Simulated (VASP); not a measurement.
# TaVN2 (P4/mmm) in VASP: further runs

TaVN2 is run at these levels: PBE, BLYP, r2SCAN; tasks: single point, relaxation of cell and atoms.

All numbers are computed with VASP 6.6.1; they aren't measurements. Logs are shortened: lines on timing, memory, paths and dates and some standing lists are left out, and cuts for length are marked.

## Step 1: The cell of the first run

The structure is tetragonal, space group P4/mmm (No. 123). Conventional cell: a = 3.050 Å, b = 3.050 Å, c = 4.296 Å, α = 90.00°, β = 90.00°, γ = 90.00°. Within 2.8 Å of Ta (site symmetry 4/mmm) lie 6 N at 2.15 to 2.16 Å. Within 2.8 Å of V (site symmetry 4/mmm) lie 6 N at 2.15 to 2.16 Å. Within 2.8 Å of N (site symmetry 4/mmm) lie 2 V at 2.15 Å and 4 Ta at 2.16 Å. Within 2.8 Å of N (site symmetry 4/mmm) lie 2 Ta at 2.15 Å and 4 V at 2.16 Å.

## Step 2: Single point, PBE, collinear spin, ferromagnetic start

The input, INCAR:

```
  PREC = Accurate
  ENCUT = 520
  EDIFF = 1E-7
  ISMEAR = -1
  SIGMA = 0.05
  LREAL = F
  LASPH = T
  NELM = 150
  ALGO = Normal
  ISIF = 2
  LWAVE = F
  LCHARG = F
  ISPIN = 2
  MAGMOM = 0 2 0 0
  LORBIT = 11
  LMAXMIX = 4
  GGA = PE
  NBANDS = 29
```

The input, KPOINTS:

```
regular mesh
0
Gamma
  9 9 6
```

The input, POSCAR:

```
TaVN2
1.0
    3.0498670000      0.0000000000      0.0000000000
    0.0000000000      3.0498670000      0.0000000000
    0.0000000000      0.0000000000      4.2960620000
Ta V N
1 1 2
Direct
    0.0000000000      0.0000000000      0.0000000000
    0.5000000000      0.5000000000      0.5000000000
    0.5000000000      0.5000000000      0.0000000000
    0.0000000000      0.0000000000      0.5000000000
```

Potentials or basis: VASP PAW PBE potentials, release 64 (Ta_pv, V_sv, N).

Command:

```console
$ cat potpaw_PBE.64/Ta_pv/POTCAR potpaw_PBE.64/V_sv/POTCAR potpaw_PBE.64/N/POTCAR > POTCAR
$ mpirun -np 1 vasp_std > vasp.out
```

OUTCAR:

```text
PREC = Accurate
   ENCUT = 520
   EDIFF = 1E-7
   ISMEAR = -1
   LREAL = F
   LASPH = T
   NELM = 150
   ISIF = 2
   ISPIN = 2
   LORBIT = 11
   GGA = PE

 ion  position               nearest neighbor table
   1  0.000  0.000  0.000-   4 2.15   4 2.15   3 2.16   3 2.16   3 2.16   3 2.16   2 3.04   2 3.04
                             2 3.04   2 3.04   2 3.04   2 3.04   2 3.04   2 3.04
   2  0.500  0.500  0.500-   3 2.15   3 2.15   4 2.16   4 2.16   4 2.16   4 2.16   1 3.04   1 3.04
                             1 3.04   1 3.04   1 3.04   1 3.04   1 3.04   1 3.04
   3  0.500  0.500  0.000-   2 2.15   2 2.15   1 2.16   1 2.16   1 2.16   1 2.16
   4  0.000  0.000  0.500-   1 2.15   1 2.15   2 2.16   2 2.16   2 2.16   2 2.16

  LATTYP: Found a simple tetragonal cell.
 ALAT       =     3.0498670000
 C/A-ratio  =     1.4086063425

  Lattice vectors:

 A1 = (   3.0498670000,   0.0000000000,   0.0000000000)
 A2 = (   0.0000000000,   3.0498670000,   0.0000000000)
 A3 = (   0.0000000000,   0.0000000000,   4.2960620000)

Analysis of symmetry for initial positions (statically):
=====================================================================
 Subroutine PRICEL returns:
 Original cell was already a primitive cell.

 Routine SETGRP: Setting up the symmetry group for a
 simple tetragonal supercell.

 Subroutine GETGRP returns: Found 16 space group operations
 (whereof 16 operations were pure point group operations)
 out of a pool of 16 trial point group operations.

The static configuration has the point symmetry D_4h.

Analysis of symmetry for dynamics (positions and initial velocities):
=====================================================================
 Subroutine PRICEL returns:
 Original cell was already a primitive cell.

 Routine SETGRP: Setting up the symmetry group for a
 simple tetragonal supercell.

 Subroutine GETGRP returns: Found 16 space group operations
 (whereof 16 operations were pure point group operations)
 out of a pool of 16 trial point group operations.

The dynamic configuration has the point symmetry D_4h.

Analysis of structural, dynamic, and magnetic symmetry:
=====================================================================
 Subroutine PRICEL returns:
 Original cell was already a primitive cell.

 Routine SETGRP: Setting up the symmetry group for a
 simple tetragonal supercell.

 Subroutine GETGRP returns: Found 16 space group operations
 (whereof 16 operations were pure point group operations)
 out of a pool of 16 trial point group operations.

The overall configuration has the point symmetry D_4h.

 Subroutine INISYM returns: Found 16 space group operations
 (whereof 16 operations are pure point group operations),
 and found     1 'primitive' translations

----------------------------------------------------------------------------------------

                                     Primitive cell

  volume of cell :      39.9606

  direct lattice vectors                    reciprocal lattice vectors
     3.049867000  0.000000000  0.000000000     0.327883150  0.000000000  0.000000000
     0.000000000  3.049867000  0.000000000     0.000000000  0.327883150  0.000000000
     0.000000000  0.000000000  4.296062000     0.000000000  0.000000000  0.232771315

  length of vectors
     3.049867000  3.049867000  4.296062000     0.327883150  0.327883150  0.232771315

  position of ions in fractional coordinates (direct lattice)
     0.000000000  0.000000000  0.000000000
     0.500000000  0.500000000  0.500000000
     0.500000000  0.500000000  0.000000000
     0.000000000  0.000000000  0.500000000

  ion indices of the primitive-cell ions
   primitive index   ion index
                 1           1
                 2           2
                 3           3
                 4           4

----------------------------------------------------------------------------------------

 KPOINTS: regular mesh

Automatic generation of k-mesh.
 Grid dimensions read from file:
 generate k-points for:    9    9    6

 Generating k-lattice:

[... 45 lines left out ...]
  Fermi-wavevector in a.u.,A,eV,Ry     =   1.551281  2.931495 32.742032  2.406471
  Thomas-Fermi vector in A             =   2.655823
   LORBIT       =     11    0 simple, 1 ext, 2 COOP (PROOUT), +10 PAW based schemes
   GGA     = PE    functional components
   LHFCALC =     F    Hartree Fock is set to
   AEXX    =    0.0000 exact exchange contribution
   IVDW    =     0    specifies the selected vdW correction
   LEPSILON=     F    determine dielectric tensor
   LRPA    =     F    only Hartree local field effects (RPA)
 spin polarized calculation
  energy-cutoff  :      520.00
  volume of cell :       39.96
 maximum number of plane-waves:      1100
 NGX is ok and might be reduce to    24

 number of electron      33.9999991 magnetization       1.1446879

 Free energy of the ion-electron system (eV)
  ---------------------------------------------------
  ext. energy  EPLUGINS =         0.00000000
  ---------------------------------------------------
  free energy    TOTEN  =       -41.26675068 eV

  energy without entropy =      -41.24694064  energy(sigma->0) =      -41.25684566

 E-fermi :  10.1842     XC(G=0): -13.3087

 val. band max:       10.1691941592   @ k =   0.3333   0.0000   0.3333
 cond. band min:      10.1902721497   @ k =   0.3333   0.1111   0.3333
 fundamental gap:      0.0210779905
 Fermi energy:        10.1842278860

 spin component 1

 k-point     1 :       0.0000    0.0000    0.0000
  band No.  band energies     occupation
      1     -55.3320      1.00000
      2     -29.2341      1.00000
      3     -29.1503      1.00000
      4     -29.1503      1.00000
      5     -25.8425      1.00000
      6     -25.6587      1.00000
[... 757 lines left out ...]
     28      21.2911      0.00000
     29      21.8169      0.00000

 [... further k-points ...]

 spin component 2

 k-point     1 :       0.0000    0.0000    0.0000
  band No.  band energies     occupation
      1     -54.2345      1.00000
      2     -28.1541      1.00000
      3     -28.1541      1.00000
      4     -27.9944      1.00000
      5     -25.8915      1.00000
      6     -25.6866      1.00000
[... 757 lines left out ...]
     28      21.4766      0.00000
     29      22.1690      0.00000

 [... further k-points ...]
[... 5 lines left out ...]
  --------------------------------------------------------------------------------------
  -------------------------------------------------------------------------------------
  Total        0.0011540      0.0011540     -0.0468597      0.0000000     -0.0000000      0.0000000
  in kB        0.0462671      0.0462671     -1.8787868      0.0000000     -0.0000000      0.0000000
  external PRESSURE =      -0.5954175 kB  Pullay stress =       0.0000000 kB

 VOLUME and BASIS-vectors are now :
 -----------------------------------------------------------------------------
  energy-cutoff  :      520.00
  volume of cell :       39.96
      direct lattice vectors                 reciprocal lattice vectors
     3.049867000  0.000000000  0.000000000     0.327883150  0.000000000  0.000000000
     0.000000000  3.049867000  0.000000000     0.000000000  0.327883150  0.000000000
     0.000000000  0.000000000  4.296062000     0.000000000  0.000000000  0.232771315

 POSITION                                       TOTAL-FORCE (eV/Angst)
 -----------------------------------------------------------------------------------
      0.00000      0.00000      0.00000         0.000000      0.000000      0.000000
      1.52493      1.52493      2.14803         0.000000      0.000000      0.000000
      1.52493      1.52493      0.00000         0.000000      0.000000      0.000000
      0.00000      0.00000      2.14803         0.000000      0.000000      0.000000
 -----------------------------------------------------------------------------------
    total drift:                                0.000000     -0.000000     -0.000000

  FREE ENERGIE OF THE ION-ELECTRON SYSTEM (eV)
  ---------------------------------------------------
  free  energy   TOTEN  =       -41.2667506824 eV

  energy  without entropy=      -41.2469406372  energy(sigma->0) =      -41.25684566

 total charge

# of ion       s       p       d       tot
------------------------------------------
    1        0.300   6.264   2.381   8.944
    2        2.199   6.207   3.149  11.555
    3        1.234   2.547   0.000   3.781
    4        1.235   2.503   0.000   3.737
--------------------------------------------------
tot          4.968  17.521   5.529  28.018

 magnetization (x)

# of ion       s       p       d       tot
------------------------------------------
    1        0.002  -0.002  -0.059  -0.059
    2        0.007   0.007   1.076   1.090
    3        0.000   0.016   0.000   0.017
    4        0.001   0.018   0.000   0.018
--------------------------------------------------
tot          0.010   0.039   1.017   1.066
```

Wall time 2.1 min (1 thread of Intel Xeon Platinum 8488C (Sapphire Rapids), shared host); peak memory 0.24 GiB.

Results:

| Property | Result |
| --- | --- |
| Free energy | -41.2668 eV |
| Pressure | -0.1 GPa |
| Net moment | 1.14 μB per cell |
| Site moments | Ta -0.06; V +1.09; N +0.02 μB |
| Valence electrons inside the program's atomic spheres | Ta 8.94; V 11.55; N 3.78, 3.74 |

Stress tensor (GPa, compression positive):
```
 0.00  0.00  0.00
 0.00  0.00  0.00
 0.00  0.00 -0.19
```

Caveat: spin-orbit coupling is left out, which moves the levels of the heavy elements. With open d or f shells a metallic result of PBE can be an artefact of self-interaction; +U or a hybrid may open a gap.

## Step 3: Relaxation of cell and atoms, PBE, collinear spin, ferromagnetic start

The input, INCAR:

```
SYSTEM = TaVN2
  PREC = Accurate
  ENCUT = 600
  EDIFF = 1E-6
  ISMEAR = -1
  SIGMA = 0.05
  LREAL = .False.
  LASPH = .True.
  NELM = 150
  ALGO = Normal
  ISIF = 3
  LWAVE = .False.
  LCHARG = .False.
  ISPIN = 2
  MAGMOM = 0 2 0 0
  LORBIT = 11
  LMAXMIX = 4
  GGA = PE
  IBRION = 2
  NSW = 60
  EDIFFG = -0.01
```

The input, KPOINTS:

```
Automatic mesh
0
Gamma
  9 9 6
  0 0 0
```

POSCAR is that of step 2.

Potentials or basis: VASP PAW PBE potentials, release 64 (Ta_pv, V_sv, N).

Command:

```console
$ cat potpaw_PBE.64/Ta_pv/POTCAR potpaw_PBE.64/V_sv/POTCAR potpaw_PBE.64/N/POTCAR > POTCAR
$ mpirun -np 1 vasp_std > vasp.out
```

Wall time 7.4 min (1 thread of Intel Xeon 8259CL, shared host); peak memory 0.23 GiB.

It converged, with:

```yaml
Free_energy: -41.2703 eV
Relaxed_volume: 9.98 Å³/atom
Relaxed_cell: a = 3.049 Å, b = 3.049 Å, c = 4.294 Å, α = 90.00°, β = 90.00°, γ = 90.00°
Space_group_after_relaxing_to_0.1_Å: P4/mmm (No. 123)
Energy_gained_by_relaxing: 0.0 meV/atom
Ionic_steps: 3
Pressure_after_relaxing: 0.0 GPa
Net_moment: 1.14 μB per cell
Site_moments: Ta -0.06; V +1.09; N +0.02 μB
Valence_electrons_inside_the_program's_atomic_spheres: Ta 8.95; V 11.56; N 3.77, 3.73
```

Final structure:
```yaml
crystal:
  lattice:
    - [3.04941, 0.00000, 0.00000]
    - [0.00000, 3.04941, 0.00000]
    - [0.00000, 0.00000, 4.29438]
  atoms:
    - { symbol: Ta, position: [0.00000, 0.00000, 0.00000] }
    - { symbol: V, position: [0.50000, 0.50000, 0.50000] }
    - { symbol: N, position: [0.50000, 0.50000, 0.00000] }
    - { symbol: N, position: [0.00000, 0.00000, 0.50000] }
```

Levels at points of the mesh, in eV from the Fermi level:
Spin up:
| k point | band 13 | band 14 | band 15 | band 16 | band 17 | band 18 | band 19 | band 20 | band 21 | band 22 |
| --- | --- | --- | --- | --- | --- | --- | --- | --- | --- | --- |
| (0.00, 0.00, 0.00) | -4.13 | -2.90 | -2.88 | -2.88 | -1.86 | -1.86 | -1.73 | -0.44 | -0.23 | 1.64 |
| (0.00, 0.00, 0.50) | -4.35 | -4.12 | -4.12 | -4.01 | -2.78 | -0.22 | 0.10 | 0.10 | 1.34 | 1.89 |
Spin down:
| k point | band 15 | band 16 | band 17 | band 18 | band 19 | band 20 |
| --- | --- | --- | --- | --- | --- | --- |
| (0.00, 0.00, 0.00) | -2.87 | -2.83 | -1.16 | -1.16 | -1.11 | 0.10 |
| (0.00, 0.00, 0.50) | -4.11 | -4.03 | -2.04 | 0.44 | 1.32 | 1.36 |

Caveat: spin-orbit coupling is left out, which moves the levels of the heavy elements. With open d or f shells a metallic result of PBE can be an artefact of self-interaction; +U or a hybrid may open a gap.

## Step 4: Single point, BLYP, collinear spin, ferromagnetic start

This run uses another cell than the first one, of 10.35 Å³/atom.

The input, INCAR:

```
SYSTEM = TaVN2
PREC     = Accurate       ! precision mode
ENCUT    = 520            ! plane-wave cutoff, eV
EDIFF    = 1E-7           ! SCF threshold, eV
ISMEAR   = -1             ! smearing method
SIGMA    = 0.05           ! smearing width, eV
LREAL    = .FALSE.        ! projectors in reciprocal space
LASPH    = .TRUE.         ! aspherical terms in the spheres
NELM     = 150            ! most SCF steps
ALGO     = Normal         ! electronic algorithm
ISIF     = 2              ! what is computed and relaxed
LWAVE    = .FALSE.        ! write WAVECAR
LCHARG   = .TRUE.         ! write CHGCAR
ISPIN    = 2              ! spin polarisation
MAGMOM   = 0 2 0 0        ! initial moments
LORBIT   = 11             ! projections on sites
LMAXMIX  = 4              ! l up to which the mixer works
GGA      = B5             ! functional
ALDAX    = 1.0          
AGGAX    = 1.0          
AGGAC    = 1.0          
ALDAC    = 0.0          
LELF     = .TRUE.         ! ELF
LVHAR    = .TRUE.       
NBANDS   = 29             ! bands
```

The input, KPOINTS:

```
Automatic mesh
0
G
  9 9 6
  0 0 0
```

The input, POSCAR:

```
TaVN2
1.0
    3.0863871391      0.0000000000      0.0000000000
    0.0000000000      3.0863871391      0.0000000000
    0.0000000000      0.0000000000      4.3463022494
Ta V N
1 1 2
Direct
    0.0000000000      0.0000000000      0.0000000000
    0.5000000000      0.5000000000      0.5000000000
    0.5000000000      0.5000000000      0.0000000000
    0.0000000000      0.0000000000      0.5000000000
```

Command:

```console
$ cat potpaw_PBE.64/Ta_pv/POTCAR potpaw_PBE.64/V_sv/POTCAR potpaw_PBE.64/N/POTCAR > POTCAR
$ mpirun -np 1 vasp_std > vasp.out
```

Run time: 86 s. Hardware: 1 thread of Intel Xeon Platinum 8488C (Sapphire Rapids), shared host; peak memory 0.25 GiB.

The run converged. Its results:

```
Free energy                                           : -37.8359 eV
Pressure                                              : 1.3 GPa
Net moment                                            : 1.33 μB per cell
Site moments                                          : Ta -0.07; V +1.27; N +0.02 μB
Valence electrons inside the program's atomic spheres : Ta 8.87; V 11.53; N 3.79, 3.75
```

Levels at points of the mesh, in eV from the Fermi level:
Spin up:
| k point | band 15 | band 16 | band 17 | band 18 | band 19 | band 20 |
| --- | --- | --- | --- | --- | --- | --- |
| (0.00, 0.00, 0.00) | -2.75 | -2.75 | -1.77 | -1.77 | -1.64 | -0.35 |
| (0.00, 0.00, 0.50) | -3.91 | -3.74 | -2.55 | -0.14 | 0.01 | 0.01 |
Spin down:
```
           k point  band 13  band 14  band 15  band 16  band 17  band 18  band 19  band 20  band 21  band 22
(0.00, 0.00, 0.00)    -3.92    -2.74    -2.74    -2.72    -1.01    -1.01    -0.89     0.20     0.31     1.65
(0.00, 0.00, 0.50)    -3.99    -3.92    -3.92    -3.75    -1.68     0.56     1.22     1.42     1.42     2.25
```

Caveat: the PAW data sets were made with another functional, which shifts forces and pressure a little; spin-orbit coupling is left out, which moves the levels of the heavy elements. With open d or f shells a metallic result of BLYP can be an artefact of self-interaction; +U or a hybrid may open a gap.

## Step 5: Single point, r2SCAN, collinear spin, ferromagnetic start

This run uses another cell than the first one, of 10.05 Å³/atom.

The input, POSCAR:

```
TaVN2
1.0
    3.0633592607      0.0000000000      0.0000000000
    0.0000000000      3.0633592607      0.0000000000
    0.0000000000      0.0000000000      4.2824775011
Ta V N
1 1 2
Direct
    0.0000000000      0.0000000000      0.0000000000
    0.5000000000      0.5000000000      0.5000000000
    0.5000000000      0.5000000000      0.0000000000
    0.0000000000      0.0000000000      0.5000000000
```

The input, INCAR.step1:

```
PREC = Accurate
ENCUT = 520
ISMEAR = -1
SIGMA = 0.05
LREAL = F
LASPH = T
NELM = 150
ISPIN = 2
MAGMOM = 0 2 0 0
LMAXMIX = 4
NBANDS = 29
GGA = PE
ALGO = Normal
EDIFF = 1E-4
LWAVE = T
LCHARG = F
```

The input, INCAR.step2:

```
PREC = Accurate
ENCUT = 520
EDIFF = 1E-7
ISMEAR = -1
SIGMA = 0.05
LREAL = F
LASPH = T
NELM = 150
ALGO = Normal
ISIF = 2
LWAVE = F
LCHARG = T
ISPIN = 2
MAGMOM = 0 2 0 0
LORBIT = 11
LMAXMIX = 4
METAGGA = R2SCAN
LMIXTAU = T
LELF = T
LVHAR = T
NBANDS = 29
ISTART = 1
```

The input, KPOINTS:

```
Automatic mesh
0
Gamma
  9 9 6
```

Command:

```console
$ cat potpaw_PBE.64/Ta_pv/POTCAR potpaw_PBE.64/V_sv/POTCAR potpaw_PBE.64/N/POTCAR > POTCAR
$ cp INCAR.step1 INCAR
$ mpirun -np 1 vasp_std > vasp.out
$ cp INCAR.step2 INCAR
$ mpirun -np 1 vasp_std > vasp.out
```

It took 5.5 min on 1 thread of Intel Xeon Platinum 8488C (Sapphire Rapids), shared host; peak memory 0.25 GiB.

The run converged. Its results:

| Item | Value |
| --- | --- |
| Free energy | -85.7324 eV |
| Pressure | 1.5 GPa |
| Net moment | 2.06 μB per cell |
| Site moments | Ta -0.10; V +1.96; N +0.03, +0.04 μB |
| Valence electrons inside the program's atomic spheres | Ta 8.93; V 11.56; N 3.82, 3.79 |

Stress tensor (GPa, compression positive):
```
1.25 0.00 0.00
0.00 1.25 0.00
0.00 0.00 1.89
```

Levels at points of the mesh, in eV from the Fermi level:
Spin up:
| k point | band 16 | band 17 | band 18 | band 19 | band 20 | band 21 |
| --- | --- | --- | --- | --- | --- | --- |
| (0.00, 0.00, 0.00) | -2.97 | -2.08 | -2.08 | -2.03 | 0.13 | 0.23 |
| (0.00, 0.00, 0.50) | -4.08 | -3.12 | -0.17 | -0.17 | 0.52 | 1.32 |
Spin down:
```csv
k point,band 12,band 13,band 14,band 15,band 16,band 17,band 18,band 19,band 20,band 21
"(0.00, 0.00, 0.00)",-4.30,-4.30,-2.91,-2.91,-2.89,-0.71,-0.71,0.29,0.68,0.92
"(0.00, 0.00, 0.50)",-4.34,-4.34,-4.23,-4.23,-4.06,-0.56,1.27,1.51,2.55,2.55
```

Caveat: the PAW data sets were made with another functional, which shifts forces and pressure a little; spin-orbit coupling is left out, which moves the levels of the heavy elements.

## Step 6: The runs side by side

```csv
task,level,cell,cutoff (eV),gap on the mesh (eV),pressure (GPa),moment (μB)
single point,PBE,"a = 3.050, b = 3.050, c = 4.296 Å, 4 atoms",520,none,-0.1,1.14
relaxation of cell and atoms,PBE,"relaxed from a = 3.050, b = 3.050, c = 4.296 Å, 4 atoms",600,none,0.0,1.14
single point,BLYP,"a = 3.086, b = 3.086, c = 4.346 Å, 4 atoms",520,none,1.3,1.33
single point,r2SCAN,"a = 3.063, b = 3.063, c = 4.282 Å, 4 atoms",520,none,1.5,2.06
```

Alike in all rows: potentials or basis VASP PAW PBE potentials, release 64 (Ta_pv, V_sv, N); spin collinear, ferromagnetic start; k mesh 9 × 9 × 6; smearing fermi-dirac 0.05 eV.

Caveats: spin-orbit coupling is left out, which moves the levels of the heavy elements; the PAW data sets were made with another functional, which shifts forces and pressure a little (at least some runs).

Total energies depend on the potentials used, so only differences within one code and one set of settings carry meaning.

The gap in the log of VASP goes by the Fermi energy; the results here count the filled bands.